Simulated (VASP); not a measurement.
# AlN in VASP: single point with PBE+D3(BJ)

Aim: the single point of AlN with PBE+D3(BJ).

Everything below comes from runs of VASP 6.6.1. Logs are shortened: lines on timing, memory, paths and dates and some standing lists are left out, and cuts for length are marked.

## 1. The cell of the first run

The cell holds a slab with vacuum, 2 atoms: a = 3.121 Å, b = 3.121 Å, c = 28.000 Å, α = 90.00°, β = 90.00°, γ = 120.00°.

## 2. Single point, PBE+D3(BJ)

Contents of INCAR:

```
PREC = Accurate ; ENCUT = 520
EDIFF = 1E-6 ; ISMEAR = 0
SIGMA = 0.02 ; LREAL = F
LASPH = T ; NELM = 120
ALGO = Normal ; ISIF = 2
LWAVE = F ; LCHARG = F
LDIPOL = T ; IDIPOL = 3
DIPOL = 0.5 0.5 0.500 ; GGA = PE
IVDW = 12 ; NBANDS = 11
GGA_COMPAT = F ; NELMDL = -8
```

Contents of KPOINTS:

```
Automatic mesh
0
Gamma
  12 12 1
```

Contents of POSCAR:

```
AlN
1.0
    3.1213288537      0.0000000000      0.0000000000
   -1.5606644269      2.7031500809      0.0000000000
    0.0000000000      0.0000000000     28.0000000000
Al N
1 1
Direct
    0.3333333333      0.6666666667      0.5000000000
    0.6666666667      0.3333333333      0.5000000000
```

Potentials or basis: VASP PAW PBE potentials, release 64 (Al, N).

Command:

```bash
> cat potpaw_PBE.64/Al/POTCAR potpaw_PBE.64/N/POTCAR > POTCAR
> mpirun -np 1 vasp_std > vasp.out
```

OUTCAR:

```text
PREC = Accurate
   ENCUT = 520
   EDIFF = 1E-6
   ISMEAR = 0
   LREAL = F
   LASPH = T
   NELM = 120
   ISIF = 2
   GGA = PE
   IVDW = 12
   NELMDL = -8
 IVDW          = 12

 ion  position               nearest neighbor table
   1  0.333  0.667  0.500-   2 1.80   2 1.80   2 1.80
   2  0.667  0.333  0.500-   1 1.80   1 1.80   1 1.80

  LATTYP: Found a hexagonal cell.
 ALAT       =     3.1213288537
 C/A-ratio  =     8.9705382907

  Lattice vectors:

 A1 = (   3.1213288537,   0.0000000000,   0.0000000000)
 A2 = (  -1.5606644269,   2.7031500809,   0.0000000000)
 A3 = (   0.0000000000,   0.0000000000,  28.0000000000)

Analysis of symmetry for initial positions (statically):
=====================================================================
 Subroutine PRICEL returns:
 Original cell was already a primitive cell.

 Routine SETGRP: Setting up the symmetry group for a
 hexagonal supercell.

 Subroutine GETGRP returns: Found 12 space group operations
 (whereof 12 operations were pure point group operations)
 out of a pool of 24 trial point group operations.

The static configuration has the point symmetry D_3h.

Analysis of symmetry for dynamics (positions and initial velocities):
=====================================================================
 Subroutine PRICEL returns:
 Original cell was already a primitive cell.

 Routine SETGRP: Setting up the symmetry group for a
 hexagonal supercell.

 Subroutine GETGRP returns: Found 12 space group operations
 (whereof 12 operations were pure point group operations)
 out of a pool of 24 trial point group operations.

The dynamic configuration has the point symmetry D_3h.

 Subroutine INISYM returns: Found 12 space group operations
 (whereof 12 operations are pure point group operations),
 and found     1 'primitive' translations

----------------------------------------------------------------------------------------

                                     Primitive cell

  volume of cell :     236.2478

  direct lattice vectors                    reciprocal lattice vectors
     3.121328854  0.000000000  0.000000000     0.320376368  0.184969382  0.000000000
    -1.560664427  2.703150081  0.000000000     0.000000000  0.369938764  0.000000000
     0.000000000  0.000000000 28.000000000     0.000000000  0.000000000  0.035714286

  length of vectors
     3.121328854  3.121328854 28.000000000     0.369938764  0.369938764  0.035714286

  position of ions in fractional coordinates (direct lattice)
     0.333333333  0.666666667  0.500000000
     0.666666667  0.333333333  0.500000000

  ion indices of the primitive-cell ions
   primitive index   ion index
                 1           1
                 2           2

----------------------------------------------------------------------------------------

 KPOINTS: Automatic mesh

Automatic generation of k-mesh.
 Grid dimensions read from file:
 generate k-points for:   12   12    1

 Generating k-lattice:

  Cartesian coordinates                     Fractional coordinates (reciprocal lattice)
     0.026698031  0.015414115  0.000000000     0.083333333 -0.000000000  0.000000000
     0.000000000  0.030828230  0.000000000     0.000000000  0.083333333  0.000000000
     0.000000000  0.000000000  0.035714286     0.000000000  0.000000000  1.000000000

  Length of vectors
     0.030828230  0.030828230  0.035714286

  Shift w.r.t. Gamma in fractional coordinates (k-lattice)
     0.000000000  0.000000000  0.000000000

 Subroutine IBZKPT returns following result:
 ===========================================

 Found     19 irreducible k-points:

 Following reciprocal coordinates:
            Coordinates               Weight
  0.000000  0.000000  0.000000      1.000000
  0.083333  0.000000  0.000000      6.000000
  0.166667  0.000000  0.000000      6.000000
  0.250000  0.000000  0.000000      6.000000
  0.333333 -0.000000  0.000000      6.000000
  0.416667 -0.000000  0.000000      6.000000
[... 11 lines left out ...]
  0.333333  0.250000  0.000000     12.000000
  0.333333  0.333333  0.000000      2.000000
   k-points           NKPTS =     19   k-points in BZ     NKDIM =     19   number of bands    NBANDS=     11
   number of dos      NEDOS =    301   number of ions     NIONS =      2
   total plane-waves  NPLWV = 120960
   dimension x,y,z NGX =    24 NGY =   24 NGZ =  210
   dimension x,y,z NGXF=    48 NGYF=   48 NGZF=  420
   ions per type =               1   1
   NGX,Y,Z   is equivalent  to a cutoff of  12.78, 12.78, 12.47 a.u.
   NGXF,Y,Z  is equivalent  to a cutoff of  25.57, 25.57, 24.94 a.u.
 SYSTEM =  unknown system
   PREC   = accura    normal or accurate (medium, high low for compatibility)
   ISTART =      0    job   : 0-new  1-cont  2-samecut
   ICHARG =      2    charge: 1-file 2-atom 10-const
   ISPIN  =      1    spin polarized calculation?
   LNONCOLLINEAR =      F non collinear calculations
   LSORBIT =      F    spin-orbit coupling
   LASPH  =      T    aspherical Exc in radial PAW
   ENCUT  =  520.0 eV  38.22 Ry    6.18 a.u.   5.80  5.80 52.06*2*pi/ulx,y,z
   NELM   =    120;   NELMIN=  2; NELMDL= -8     # of ELM steps
   EDIFF  = 0.1E-05   stopping-criterion for ELM
   LREAL  =      F    real-space projection
   EDIFFG = 0.1E-04   stopping-criterion for IOM
   NSW    =      0    number of steps for IOM
   IBRION =     -1    ionic relax: 0-MD 1-quasi-New 2-CG
   NFREE  =      0    steps in history (QN), initial steepest desc. (CG)
   ISIF   =      2    stress and relaxation
   ISYM   =      2    0-nonsym 1-usesym 2-fastsym
   POTIM  = 0.5000    time-step for ionic-motion
   TEBEG  =    0.0;   TEEND  =   0.0 temperature during run
   PSTRESS=    0.0 pullay stress
   NELECT =       8.0000    total number of electrons
   NUPDOWN=      -1.0000    fix difference up-down
   EMIN   =  10.00;   EMAX   =-10.00  energy-range for DOS
   EFERMI =   0.00;   METHOD = LEGACY
   ISMEAR =     0;   SIGMA  =   0.02  broadening in eV -4-tet -1-fermi 0-gaus
   EFERMI_NEDOS =   21; number of points for ismear=-14 and -15
   IALGO  =     38    algorithm
   IMIX   =      4    mixing-type and parameters
     AMIX     =   0.40;   BMIX     =  1.00
     AMIX_MAG =   1.60;   BMIX_MAG =  1.00
  volume/ion in A,a.u.               =     118.12       797.14
  Fermi-wavevector in a.u.,A,eV,Ry     =   0.529642  1.000878  3.816712  0.280520
  Thomas-Fermi vector in A             =   1.551833
   LORBIT       =      0    0 simple, 1 ext, 2 COOP (PROOUT), +10 PAW based schemes
   GGA     = PE    functional components
   LHFCALC =     F    Hartree Fock is set to
   AEXX    =    0.0000 exact exchange contribution
   IVDW    =    12    specifies the selected vdW correction
   LEPSILON=     F    determine dielectric tensor
   LRPA    =     F    only Hartree local field effects (RPA)
 non-spin polarized calculation
 Gauss-broadening in eV      SIGMA  =   0.02
  energy-cutoff  :      520.00
  volume of cell :      236.25
 maximum number of plane-waves:      6398
 NGX is ok and might be reduce to    24
   NGX = 11   NGY = 11   NGZ =105

 dipolmoment           0.000000      0.000000      0.000000 electrons x Angstroem

 number of electron       7.9999998 magnetization

 dipolmoment           0.000000      0.000000     -0.000000 electrons x Angstroem

 Free energy of the ion-electron system (eV)
  ---------------------------------------------------
  ext. energy  EPLUGINS =         0.00000000
  ---------------------------------------------------
  free energy    TOTEN  =       -13.86846491 eV

  energy without entropy =      -13.86846491  energy(sigma->0) =      -13.86846491

 E-fermi :  -4.2126     XC(G=0):  -1.5100

 val. band max:       -4.3097508655   @ k =   0.3333   0.3333   0.0000
 cond. band min:      -1.3883819602   @ k =   0.0000   0.0000   0.0000
 fundamental gap:      2.9213689053
 Fermi energy:        -4.2125600259

 k-point     1 :       0.0000    0.0000    0.0000
  band No.  band energies     occupation
      1     -18.0072      2.00000
      2      -6.5767      2.00000
      3      -5.0196      2.00000
      4      -5.0196      2.00000
      5      -1.3884      0.00000
      6       0.5589      0.00000
      7       0.9863      0.00000
      8       1.3366      0.00000
      9       1.3669      0.00000
     10       2.1955      0.00000
     11       2.2786      0.00000

 k-point     2 :       0.0833    0.0000    0.0000
  band No.  band energies     occupation
      1     -17.9323      2.00000
      2      -6.4813      2.00000
      3      -5.4027      2.00000
      4      -5.0756      2.00000
      5      -1.1292      0.00000
      6       0.6729      0.00000
      7       1.1340      0.00000
      8       1.4981      0.00000
      9       1.5006      0.00000
     10       2.3618      0.00000
     11       2.3964      0.00000

 k-point     3 :       0.1667    0.0000    0.0000
  band No.  band energies     occupation
      1     -17.7178      2.00000
      2      -6.2855      2.00000
      3      -6.2037      2.00000
      4      -5.2230      2.00000
      5      -0.5338      0.00000
      6       0.9889      0.00000
      7       1.5699      0.00000
      8       1.8966      0.00000
      9       1.9578      0.00000
     10       2.7327      0.00000
     11       2.8308      0.00000
[... 197 lines left out ...]
 k-point    18 :       0.3333    0.2500    0.0000
  band No.  band energies     occupation
      1     -16.4779      2.00000
      2      -8.5079      2.00000
      3      -7.3349      2.00000
      4      -4.4024      2.00000
      5       1.5792      0.00000
      6       3.4005      0.00000
      7       4.4360      0.00000
      8       4.5683      0.00000
      9       6.1716      0.00000
     10       6.2301      0.00000
     11       6.4117      0.00000

 k-point    19 :       0.3333    0.3333    0.0000
  band No.  band energies     occupation
      1     -16.4204      2.00000
      2      -8.1455      2.00000
      3      -7.9222      2.00000
      4      -4.3098      2.00000
      5       1.7262      0.00000
      6       3.8079      0.00000
      7       4.0039      0.00000
      8       4.8661      0.00000
      9       6.3404      0.00000
     10       7.1840      0.00000
     11       7.6532      0.00000

------------------------ aborting loop because EDIFF is reached ----------------------------------------

 vacuum level on the upper side and lower side of the slab       (xc-potential included)        -0.010        -0.010

 Edisp (eV)   -0.18492

 E8    (eV) :    -0.0761

  FORCE on cell =-STRESS in cart. coord.  units (eV):
  Direction    XX          YY          ZZ          XY          YZ          ZX
  --------------------------------------------------------------------------------------
  -------------------------------------------------------------------------------------
  Total      -0.02392    -0.02392    -0.01146     0.00000     0.00000     0.00000
  in kB      -0.16222    -0.16222    -0.07773     0.00000     0.00000     0.00000
  external pressure =       -0.13 kB  Pullay stress =        0.00 kB

 VOLUME and BASIS-vectors are now :
 -----------------------------------------------------------------------------
  energy-cutoff  :      520.00
  volume of cell :      236.25
      direct lattice vectors                 reciprocal lattice vectors
     3.121328854  0.000000000  0.000000000     0.320376368  0.184969382  0.000000000
    -1.560664427  2.703150081  0.000000000     0.000000000  0.369938764  0.000000000
     0.000000000  0.000000000 28.000000000     0.000000000  0.000000000  0.035714286

 POSITION                                       TOTAL-FORCE (eV/Angst)
 -----------------------------------------------------------------------------------
     -0.00000      1.80210     14.00000         0.000000     -0.000000      0.000000
      1.56066      0.90105     14.00000        -0.000000      0.000000      0.000000
 -----------------------------------------------------------------------------------
    total drift:                               -0.000001      0.000000      0.000000

  FREE ENERGIE OF THE ION-ELECTRON SYSTEM (eV)
  ---------------------------------------------------
  free  energy   TOTEN  =       -14.0533807564 eV

  energy  without entropy=      -14.0533807564  energy(sigma->0) =      -14.05338076

 vacuum level on the upper side and lower side of the slab         0.996         0.996
```

Run time: 68 s. Hardware: 1 thread of Intel Xeon 8481C, shared host; peak memory 0.35 GiB.

Results:

```yaml
Free_energy: -14.0534 eV
Band_gap_on_the_k_mesh: 2.92 eV (least direct gap 3.63 eV)
Dispersion_energy_per_atom: -0.092 eV
```
